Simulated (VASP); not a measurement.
# Be: single point with PBE

Be:

```
CELL_PARAMETERS angstrom
-1.24096 1.24096 1.26899
1.24096 -1.24096 1.26899
1.24096 1.24096 -1.26899
ATOMIC_POSITIONS crystal
Be 0.00000 0.00000 0.00000
```

This cell differs from its parent crystal: z stretched by +1.5 % at fixed volume.

| Property | Result |
| --- | --- |
| Program | VASP 6.6.1 |
| Task | single point |
| Functional | PBE |
| Potentials or basis | VASP PAW PBE potentials, release 64 (Be) |
| Cutoff | 520 eV |
| k mesh | 20 × 20 × 20 |
| Occupations | fermi-dirac, width 0.05 eV |
| Spin | no spin polarisation |
| Dipole correction | no |
| Further INCAR settings | ALGO = Normal; EDIFF = 1e-06; NBANDS = 7 |

| Property | Result |
| --- | --- |
| Pressure | 0.2 GPa |
| Band gap on the k mesh | zero (band 1 reaches 11.51 eV, above the bottom of band 2 at 6.77 eV) |

Stress tensor (GPa, compression positive):
```
 1.10  0.00  0.00
 0.00  1.10  0.00
 0.00  0.00 -1.70
```

Levels at points of the mesh, in eV from the Fermi level:
| k point | band 1 | band 2 | band 3 | band 4 | band 5 |
| --- | --- | --- | --- | --- | --- |
| (0.00, 0.00, 0.00) | -12.28 | 19.33 | 19.50 | 19.50 | 30.51 |
| (0.50, 0.00, 0.00) | -5.30 | 0.30 | 12.48 | 15.76 | 20.74 |
| (0.50, 0.50, 0.00) | -5.13 | 0.58 | 11.97 | 15.04 | 19.93 |
| (0.50, 0.50, 0.50) | 3.41 | 4.28 | 4.28 | 9.54 | 10.11 |

Run time: 15 s on 1 thread of AMD EPYC 7R13 Processor (Zen 3), with other jobs on the host, peak memory 0.1 GiB.
